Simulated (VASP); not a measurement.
Wanted: the native input for a VASP 6.6.1 run.

- Task: single point
- Functional: r2SCAN
- Potentials or basis: VASP PAW PBE potentials, release 64 (Rh_pv)
- Cutoff: 520 eV
- k mesh: 22 × 22 × 22
- Occupations: gaussian, width 0.15 eV
- Spin: no spin polarisation
- Dipole correction: no
- Further INCAR settings: ALGO = Normal; EDIFF = 1e-06; NBANDS = 14

Rh:

```xyz
1
Lattice="0.0000 1.9087 1.9087 1.9016 0.0071 1.9016 1.9016 1.9016 0.0071" Properties=species:S:1:pos:R:3 pbc="T T T"
Rh    0.0000    0.0000    0.0000
```

This cell differs from its parent crystal: strain +0.0075 x Voigt [0, 0, 0, 1, 0, 0].

These files were run (other wordings do the same):

POSCAR

```
Rh
1.0
    0.0000000000      1.9086808125      1.9086808125
    1.9015500000      0.0071308125      1.9015500000
    1.9015500000      1.9015500000      0.0071308125
Rh
1
Direct
    0.0000000000      0.0000000000      0.0000000000
```

INCAR.step1

```
SYSTEM = Rh
PREC     = Accurate       ! precision mode
ENCUT    = 520            ! plane-wave cutoff, eV
ISMEAR   = 0              ! smearing method
SIGMA    = 0.15           ! smearing width, eV
LREAL    = .False.        ! projectors in reciprocal space
LASPH    = .True.         ! aspherical terms in the spheres
NELM     = 100            ! most SCF steps
NBANDS   = 14             ! bands
GGA      = PE             ! functional
ALGO     = Normal         ! electronic algorithm
EDIFF    = 1E-4           ! SCF threshold, eV
LWAVE    = .True.         ! write WAVECAR
LCHARG   = .False.        ! write CHGCAR
```

INCAR.step2

```
SYSTEM = Rh
PREC     = Accurate       ! precision mode
ENCUT    = 520            ! plane-wave cutoff, eV
EDIFF    = 1E-6           ! SCF threshold, eV
ISMEAR   = 0              ! smearing method
SIGMA    = 0.15           ! smearing width, eV
LREAL    = .False.        ! projectors in reciprocal space
LASPH    = .True.         ! aspherical terms in the spheres
NELM     = 100            ! most SCF steps
ALGO     = Normal         ! electronic algorithm
ISIF     = 2              ! what is computed and relaxed
LWAVE    = .False.        ! write WAVECAR
LCHARG   = .False.        ! write CHGCAR
METAGGA  = R2SCAN         ! meta-GGA
LMIXTAU  = .True.       
NBANDS   = 14             ! bands
ISTART   = 1
```

KPOINTS

```
Automatic mesh
0
Gamma
  22 22 22
  0 0 0
```

Potentials or basis: VASP PAW PBE potentials, release 64 (Rh_pv).

The run is started by

```console
$ cat potpaw_PBE.64/Rh_pv/POTCAR > POTCAR
$ cp INCAR.step1 INCAR
$ mpirun -np 1 vasp_std > vasp.out
$ cp INCAR.step2 INCAR
$ mpirun -np 1 vasp_std > vasp.out
```

Results of the run:

The pressure is 0.7 GPa. The band gap on the k mesh is zero (an odd number of electrons rules out a gap without spin polarisation).

Caveat: the cell differs from its parent crystal (strain +0.0075 x Voigt [0, 0, 0, 1, 0, 0]); the PAW data sets were made with another functional, which shifts forces and pressure a little.

Run time: 18 min on 1 thread of Intel Xeon 8259CL (shared host), peak memory 0.36 GiB.
